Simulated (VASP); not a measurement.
**GaP (e600): relaxation of the atoms with PBEsol**

The system is GaP (e600).

```
Ga P
1.0
    -0.01390    2.70614    2.73125
     2.70614   -0.01390    2.73125
     2.69224    2.69224    0.00000
Ga P
1 1
Direct
  0.99923 0.99923 0.00077
  0.25077 0.25077 0.24923
```

This cell differs from its parent crystal: strained cell.

* Program: VASP 6.6.1
* Task: relaxation of the atoms
* Functional: PBEsol
* Potentials or basis: VASP PAW PBE potentials, release 64 (Ga_d, P)
* Cutoff: 450 eV
* k mesh: 8 × 8 × 8
* Occupations: gaussian, width 0.02 eV
* Spin: no spin polarisation
* Dipole correction: no
* Further INCAR settings: ALGO = Normal; EDIFF = 1e-07; IBRION = 2; EDIFFG = -0.002; NSW = 60

```
Energy gained by relaxing : 0.0 meV/atom
Ionic steps               : 2
Pressure after relaxing   : 0.3 GPa
Band gap on the k mesh    : 1.41 eV, indirect (least direct gap 1.78 eV)
```

Stress tensor (GPa, compression positive):
```
 0.55  0.71  0.00
 0.71  0.55  0.00
 0.00  0.00 -0.17
```

Final structure:
```
Ga P
1.0
    -0.01390    2.70614    2.73125
     2.70614   -0.01390    2.73125
     2.69224    2.69224    0.00000
Ga P
1 1
Cartesian
  2.6922 2.6922 5.4585
  1.3461 1.3461 1.3696
```

Levels at points of the mesh, in eV from the valence-band top:
| k point | band 5 | band 6 | band 7 | band 8 | band 9 | band 10 | band 11 | band 12 | band 13 |
| --- | --- | --- | --- | --- | --- | --- | --- | --- | --- |
| (0.00, 0.00, 0.00) | -14.52 | -12.68 | -0.10 | -0.08 | 0.00 | 1.78 | 3.70 | 3.78 | 3.82 |
| (0.50, 0.00, 0.00) | -14.51 | -10.57 | -6.84 | -1.24 | -1.12 | 1.61 | 4.57 | 4.67 | 8.08 |
| (0.50, 0.50, 0.00) | -14.50 | -9.65 | -6.97 | -2.84 | -2.71 | 1.45 | 1.73 | 10.56 | 10.61 |
| (0.00, 0.00, 0.50) | -14.51 | -10.52 | -6.81 | -1.25 | -1.21 | 1.51 | 4.54 | 4.58 | 8.02 |
| (0.50, 0.00, 0.50) | -14.50 | -9.60 | -6.90 | -2.84 | -2.83 | 1.41 | 1.61 | 10.55 | 10.57 |

It took 110 s on 1 thread of Intel Xeon 8259CL, on a shared host, peak memory 0.18 GiB.

Caveat: the cell differs from its parent crystal (strained cell); the PAW data sets were made with another functional, which shifts forces and pressure a little. A k mesh can miss the band edges.
